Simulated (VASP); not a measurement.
Here is a VASP 6.6.1 calculation.

Contents of INCAR:

```
  PREC = Accurate
  ENCUT = 650
  EDIFF = 1E-6
  ISMEAR = -1
  SIGMA = 0.01
  LREAL = F
  LASPH = T
  NELM = 120
  ALGO = Normal
  ISIF = 2
  LWAVE = F
  LCHARG = F
  GGA = PE
  NBANDS = 86
  NELECT = 130.0
  GGA_COMPAT = F
```

The input KPOINTS:

```
Automatic mesh
0
Gamma
  1 1 1
  0.25 0.25 0.25
```

Contents of POSCAR:

```
LiSi12N16
1.0
    7.6633883300      0.0000000000      0.0000000000
   -3.8316941700      6.6366889800      0.0000000000
    0.0000000000      0.0000000000      5.8522780000
Si N Li
12 16 1
Direct
    0.2317111443      0.8257275603      0.3765581539
    0.4064880250      0.2322804345      0.1288151383
    0.8247193439      0.5933559659      0.1282982456
    0.1756414843      0.4081387584      0.3757844381
    0.5940135397      0.7697363874      0.3753353822
    0.7680800766      0.1757240702      0.1275559705
    0.2353656509      0.8266701990      0.8779268517
    0.4074385525      0.2337156381      0.6263234590
    0.8252045151      0.5922632523      0.6257918711
    0.1745852590      0.4106365400      0.8770560797
    0.5912896060      0.7660652797      0.8765198782
    0.7665910806      0.1751596321      0.6250338757
    0.3342080007      0.6682066936      0.3748998253
    0.6660247214      0.3334658301      0.1269900370
    0.9693917278      0.6682827858      0.3774034658
    0.2999372673      0.9709673030      0.1270746195
    0.6699225550      0.7003436524      0.1255705898
    0.3310404864      0.3018815566      0.3776266268
    0.0306302301      0.3327202776      0.1257112188
    0.6997495492      0.0309000468      0.3760460457
    0.3341906518      0.6681425050      0.8722012181
    0.6660144457      0.3334468448      0.6327554843
    0.9704135408      0.6805503488      0.8769846545
    0.2938073235      0.9711891004      0.6283592475
    0.6764373220      0.7064879813      0.6265686627
    0.3183799742      0.2902424697      0.8772765067
    0.0303542997      0.3265664560      0.6268892216
    0.7115212230      0.0298908086      0.8756277470
    0.0001736551      0.0005216457     -0.1927912515
```

Potentials or basis: VASP PAW PBE potentials, release 64 (Si, N, Li_sv).

The run is started by

```bash
$ cat potpaw_PBE.64/Si/POTCAR potpaw_PBE.64/N/POTCAR potpaw_PBE.64/Li_sv/POTCAR > POTCAR
$ mpirun -np 1 vasp_std > vasp.out
```

Task: What does it give for the largest force?

Result: 0.158 eV/Å.

Forces in eV/Å, atoms in the order of the input:
```
Si  -0.087 -0.090  0.040
Si  -0.051  0.081 -0.019
Si   0.024 -0.013 -0.004
Si  -0.022  0.017 -0.004
Si   0.026 -0.087  0.004
Si   0.110  0.101 -0.051
Si  -0.096 -0.088  0.046
Si  -0.032  0.106 -0.016
Si   0.032 -0.026  0.008
Si  -0.011  0.021  0.007
Si   0.047 -0.076  0.034
Si   0.079  0.111 -0.033
N   -0.026 -0.009  0.107
N    0.030  0.012 -0.095
N    0.083  0.097 -0.052
N    0.027 -0.103 -0.025
N   -0.034  0.016  0.032
N    0.030 -0.022 -0.029
N   -0.088 -0.097  0.072
N   -0.021  0.083  0.046
N   -0.025 -0.014  0.089
N    0.031 -0.004 -0.097
N    0.088  0.085 -0.044
N    0.029 -0.080 -0.053
N   -0.031 -0.001  0.056
N    0.038  0.006 -0.050
N   -0.099 -0.103  0.034
N   -0.052  0.074  0.042
Li   0.002  0.002 -0.043
```

Caveat: the cell carries a net charge on a neutralising background, which shifts energy and pressure.

The PBE single point behind this (29 atoms in its input) took 4.7 min on one MPI rank of Intel Xeon (Emerald Rapids). The host was shared, so the time is rough.
